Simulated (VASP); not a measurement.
# BAs (F-43m) in VASP: single point with PBE

Aim: the single point of BAs with PBE.

All numbers are computed with VASP 6.6.1; they aren't measurements. Logs are shortened: lines on timing, memory, paths and dates and some standing lists are left out, and cuts for length are marked.

### 1 The cell of the first run

Symmetry: F-43m, No. 216, cubic system. The conventional cell has a = 4.809 Å, b = 4.809 Å, c = 4.809 Å, α = 90.00°, β = 90.00°, γ = 90.00°. B (site symmetry -43m) has 4 As at 2.08 Å within 2.8 Å. Within 2.8 Å of As (site symmetry -43m) lie 4 B at 2.08 Å.

### 2 Single point, PBE

INCAR reads:

```
ALGO = Normal
EDIFF = 1E-6
ENCUT = 500
GGA = PE
GGA_COMPAT = F
ISIF = 2
ISMEAR = 0
LASPH = T
LCHARG = F
LREAL = F
LWAVE = F
NBANDS = 11
NELM = 120
PREC = Accurate
SIGMA = 0.02
```

KPOINTS reads:

```
k-points
0
Gamma
  10 10 10
```

POSCAR reads:

```
BAs
1.0
    0.0000000000      2.4044111615      2.4044111615
    2.4044111615      0.0000000000      2.4044111615
    2.4044111615      2.4044111615      0.0000000000
B As
1 1
Direct
    0.0000000000      0.0000000000      0.0000000000
    0.7500000000      0.7500000000      0.7500000000
```

Potentials or basis: VASP PAW PBE potentials, release 64 (B, As).

Command:

```console
$ cat potpaw_PBE.64/B/POTCAR potpaw_PBE.64/As/POTCAR > POTCAR
$ mpirun -np 1 vasp_std > vasp.out
```

OUTCAR:

```text
EDIFF = 1E-6
   ENCUT = 500
   GGA = PE
   ISIF = 2
   ISMEAR = 0
   LASPH = T
   LREAL = F
   NELM = 120
   PREC = Accurate

 ion  position               nearest neighbor table
   1  0.000  0.000  0.000-   2 2.08   2 2.08   2 2.08   2 2.08
   2  0.750  0.750  0.750-   1 2.08   1 2.08   1 2.08   1 2.08

  LATTYP: Found a face centered cubic cell.
 ALAT       =     4.8088223230

  Lattice vectors:

 A1 = (   0.0000000000,   2.4044111615,   2.4044111615)
 A2 = (   2.4044111615,   0.0000000000,   2.4044111615)
 A3 = (   2.4044111615,   2.4044111615,   0.0000000000)

Analysis of symmetry for initial positions (statically):
=====================================================================
 Subroutine PRICEL returns:
 Original cell was already a primitive cell.

 Routine SETGRP: Setting up the symmetry group for a
 face centered cubic supercell.

 Subroutine GETGRP returns: Found 24 space group operations
 (whereof 24 operations were pure point group operations)
 out of a pool of 48 trial point group operations.

The static configuration has the point symmetry T_d .

Analysis of symmetry for dynamics (positions and initial velocities):
=====================================================================
 Subroutine PRICEL returns:
 Original cell was already a primitive cell.

 Routine SETGRP: Setting up the symmetry group for a
 face centered cubic supercell.

 Subroutine GETGRP returns: Found 24 space group operations
 (whereof 24 operations were pure point group operations)
 out of a pool of 48 trial point group operations.

The dynamic configuration has the point symmetry T_d .

 Subroutine INISYM returns: Found 24 space group operations
 (whereof 24 operations are pure point group operations),
 and found     1 'primitive' translations

----------------------------------------------------------------------------------------

                                     Primitive cell

  volume of cell :      27.8007

  direct lattice vectors                    reciprocal lattice vectors
     0.000000000  2.404411162  2.404411162    -0.207951123  0.207951123  0.207951123
     2.404411162  0.000000000  2.404411162     0.207951123 -0.207951123  0.207951123
     2.404411162  2.404411162  0.000000000     0.207951123  0.207951123 -0.207951123

  length of vectors
     3.400350874  3.400350874  3.400350874     0.360181910  0.360181910  0.360181910

  position of ions in fractional coordinates (direct lattice)
     0.000000000  0.000000000  0.000000000
     0.750000000  0.750000000  0.750000000

  ion indices of the primitive-cell ions
   primitive index   ion index
                 1           1
                 2           2

----------------------------------------------------------------------------------------

 KPOINTS: k-points

Automatic generation of k-mesh.
 Grid dimensions read from file:
 generate k-points for:   10   10   10

 Generating k-lattice:

  Cartesian coordinates                     Fractional coordinates (reciprocal lattice)
    -0.020795112  0.020795112  0.020795112     0.100000000  0.000000000  0.000000000
     0.020795112 -0.020795112  0.020795112     0.000000000  0.100000000  0.000000000
     0.020795112  0.020795112 -0.020795112     0.000000000  0.000000000  0.100000000

  Length of vectors
     0.036018191  0.036018191  0.036018191

  Shift w.r.t. Gamma in fractional coordinates (k-lattice)
     0.000000000  0.000000000  0.000000000

 Subroutine IBZKPT returns following result:
 ===========================================

 Found     47 irreducible k-points:

 Following reciprocal coordinates:
            Coordinates               Weight
  0.000000  0.000000  0.000000      1.000000
  0.100000  0.000000  0.000000      8.000000
  0.200000  0.000000  0.000000      8.000000
  0.300000  0.000000  0.000000      8.000000
  0.400000  0.000000  0.000000      8.000000
  0.500000  0.000000  0.000000      4.000000
[... 16 lines left out ...]
  0.300000  0.300000  0.000000      6.000000
  0.400000  0.300000  0.000000     24.000000
 [... further k-points ...]
   k-points           NKPTS =     47   k-points in BZ     NKDIM =     47   number of bands    NBANDS=     11
   number of dos      NEDOS =    301   number of ions     NIONS =      2
   total plane-waves  NPLWV =  21952
   dimension x,y,z NGX =    28 NGY =   28 NGZ =   28
   dimension x,y,z NGXF=    56 NGYF=   56 NGZF=   56
   ions per type =               1   1
   NGX,Y,Z   is equivalent  to a cutoff of  13.69, 13.69, 13.69 a.u.
   NGXF,Y,Z  is equivalent  to a cutoff of  27.38, 27.38, 27.38 a.u.
 SYSTEM =  unknown system
   PREC   = accura    normal or accurate (medium, high low for compatibility)
   ISTART =      0    job   : 0-new  1-cont  2-samecut
   ICHARG =      2    charge: 1-file 2-atom 10-const
   ISPIN  =      1    spin polarized calculation?
   LNONCOLLINEAR =      F non collinear calculations
   LSORBIT =      F    spin-orbit coupling
   LASPH  =      T    aspherical Exc in radial PAW
   ENCUT  =  500.0 eV  36.75 Ry    6.06 a.u.   6.20  6.20  6.20*2*pi/ulx,y,z
   NELM   =    120;   NELMIN=  2; NELMDL= -5     # of ELM steps
   EDIFF  = 0.1E-05   stopping-criterion for ELM
   LREAL  =      F    real-space projection
   EDIFFG = 0.1E-04   stopping-criterion for IOM
   NSW    =      0    number of steps for IOM
   IBRION =     -1    ionic relax: 0-MD 1-quasi-New 2-CG
   NFREE  =      0    steps in history (QN), initial steepest desc. (CG)
   ISIF   =      2    stress and relaxation
   ISYM   =      2    0-nonsym 1-usesym 2-fastsym
   POTIM  = 0.5000    time-step for ionic-motion
   TEBEG  =    0.0;   TEEND  =   0.0 temperature during run
   PSTRESS=    0.0 pullay stress
   NELECT =       8.0000    total number of electrons
   NUPDOWN=      -1.0000    fix difference up-down
   EMIN   =  10.00;   EMAX   =-10.00  energy-range for DOS
   EFERMI =   0.00;   METHOD = LEGACY
   ISMEAR =     0;   SIGMA  =   0.02  broadening in eV -4-tet -1-fermi 0-gaus
   EFERMI_NEDOS =   21; number of points for ismear=-14 and -15
   IALGO  =     38    algorithm
   IMIX   =      4    mixing-type and parameters
     AMIX     =   0.40;   BMIX     =  1.00
     AMIX_MAG =   1.60;   BMIX_MAG =  1.00
  volume/ion in A,a.u.               =      13.90        93.80
  Fermi-wavevector in a.u.,A,eV,Ry     =   1.080818  2.042451 15.893898  1.168169
  Thomas-Fermi vector in A             =   2.216819
   LORBIT       =      0    0 simple, 1 ext, 2 COOP (PROOUT), +10 PAW based schemes
   GGA     = PE    functional components
   LHFCALC =     F    Hartree Fock is set to
   AEXX    =    0.0000 exact exchange contribution
   IVDW    =     0    specifies the selected vdW correction
   LEPSILON=     F    determine dielectric tensor
   LRPA    =     F    only Hartree local field effects (RPA)
 non-spin polarized calculation
 Gauss-broadening in eV      SIGMA  =   0.02
  energy-cutoff  :      500.00
  volume of cell :       27.80
 maximum number of plane-waves:       725
 NGX is ok and might be reduce to    28

 number of electron       8.0000000 magnetization

 Free energy of the ion-electron system (eV)
  ---------------------------------------------------
  ext. energy  EPLUGINS =         0.00000000
  ---------------------------------------------------
  free energy    TOTEN  =       -11.41313080 eV

  energy without entropy =      -11.41313080  energy(sigma->0) =      -11.41313080

 E-fermi :   6.0368     XC(G=0): -10.4982

 val. band max:        5.9083230499   @ k =   0.0000   0.0000   0.0000
 cond. band min:       7.1041968677   @ k =   0.4000   0.4000   0.0000
 fundamental gap:      1.1958738178
 Fermi energy:         6.0368310207

 k-point     1 :       0.0000    0.0000    0.0000
  band No.  band energies     occupation
      1      -9.3127      2.00000
      2       5.9083      2.00000
      3       5.9083      2.00000
      4       5.9083      2.00000
      5       9.1601      0.00000
      6       9.1601      0.00000
      7       9.1601      0.00000
      8      10.3432      0.00000
      9      15.3954      0.00000
     10      18.7787      0.00000
     11      18.7787      0.00000

 k-point     2 :       0.1000    0.0000    0.0000
  band No.  band energies     occupation
      1      -9.1515      2.00000
      2       4.5244      2.00000
      3       5.6136      2.00000
      4       5.6136      2.00000
      5       9.2636      0.00000
      6       9.5489      0.00000
      7       9.5489      0.00000
      8      11.2622      0.00000
      9      16.0264      0.00000
     10      17.7359      0.00000
     11      17.7359      0.00000

 k-point     3 :       0.2000    0.0000    0.0000
  band No.  band energies     occupation
      1      -8.6764      2.00000
      2       2.1913      2.00000
      3       5.0503      2.00000
      4       5.0503      2.00000
      5       9.0185      0.00000
      6      10.2553      0.00000
      7      10.2553      0.00000
      8      12.9274      0.00000
      9      17.0219      0.00000
     10      17.0261      0.00000
     11      17.0261      0.00000

 k-point     4 :       0.3000    0.0000    0.0000
  band No.  band energies     occupation
      1      -7.9246      2.00000
      2      -0.0625      2.00000
      3       4.5509      2.00000
      4       4.5509      2.00000
      5       8.7362      0.00000
      6      10.6615      0.00000
      7      10.6615      0.00000
      8      14.2429      0.00000
      9      17.1411      0.00000
     10      17.4548      0.00000
     11      17.4548      0.00000
[... 239 lines left out ...]
 k-point    22 :      -0.2000    0.2000    0.0000
  band No.  band energies     occupation
      1      -7.6663      2.00000
      2       0.4896      2.00000
      3       1.9190      2.00000
      4       4.6394      2.00000
      5       9.7660      0.00000
      6      10.9736      0.00000
      7      11.8368      0.00000
      8      12.8156      0.00000
      9      15.7647      0.00000
     10      18.4055      0.00000
     11      19.8841      0.00000

 k-point    23 :       0.3000    0.3000    0.0000
  band No.  band energies     occupation
      1      -7.4340      2.00000
      2       0.7229      2.00000
      3       2.7856      2.00000
      4       2.7856      2.00000
      5       7.3177      0.00000
      6       9.5539      0.00000
      7      14.2361      0.00000
      8      14.2361      0.00000
      9      16.7295      0.00000
     10      20.7453      0.00000
     11      20.9001      0.00000

 k-point    24 :       0.4000    0.3000    0.0000
  band No.  band energies     occupation
      1      -6.7229      2.00000
      2      -0.4963      2.00000
      3       2.0142      2.00000
      4       2.4940      2.00000
      5       7.6148      0.00000
      6       9.2966      0.00000
      7      14.6032      0.00000
      8      14.8466      0.00000
      9      17.7889      0.00000
     10      21.4725      0.00000
     11      21.6508      0.00000

 [... further k-points ...]

------------------------ aborting loop because EDIFF is reached ----------------------------------------

  FORCE on cell =-STRESS in cart. coord.  units (eV):
  Direction    XX          YY          ZZ          XY          YZ          ZX
  --------------------------------------------------------------------------------------
  -------------------------------------------------------------------------------------
  Total        0.1103277      0.1103277      0.1103277     -0.0000000     -0.0000000     -0.0000000
  in kB        6.3582681      6.3582681      6.3582681     -0.0000000     -0.0000000     -0.0000000
  external PRESSURE =       6.3582681 kB  Pullay stress =       0.0000000 kB

 VOLUME and BASIS-vectors are now :
 -----------------------------------------------------------------------------
  energy-cutoff  :      500.00
  volume of cell :       27.80
      direct lattice vectors                 reciprocal lattice vectors
     0.000000000  2.404411162  2.404411162    -0.207951123  0.207951123  0.207951123
     2.404411162  0.000000000  2.404411162     0.207951123 -0.207951123  0.207951123
     2.404411162  2.404411162  0.000000000     0.207951123  0.207951123 -0.207951123

 POSITION                                       TOTAL-FORCE (eV/Angst)
 -----------------------------------------------------------------------------------
      0.00000      0.00000      0.00000        -0.000000     -0.000000     -0.000000
      3.60662      3.60662      3.60662         0.000000      0.000000      0.000000
 -----------------------------------------------------------------------------------
    total drift:                                0.000000      0.000000      0.000000

  FREE ENERGIE OF THE ION-ELECTRON SYSTEM (eV)
  ---------------------------------------------------
  free  energy   TOTEN  =       -11.4131307999 eV

  energy  without entropy=      -11.4131307999  energy(sigma->0) =      -11.41313080
```

It took 14 s on 1 thread of Intel Xeon 8481C, shared host; peak memory 0.16 GiB.

Results:

- Free energy: -11.4131 eV
- Pressure: 0.6 GPa
- Band gap on the k mesh: 1.20 eV (least direct gap 3.25 eV)

A k mesh can miss the band edges. Expect the measured gap to be larger: semilocal functionals such as PBE lack the derivative discontinuity.
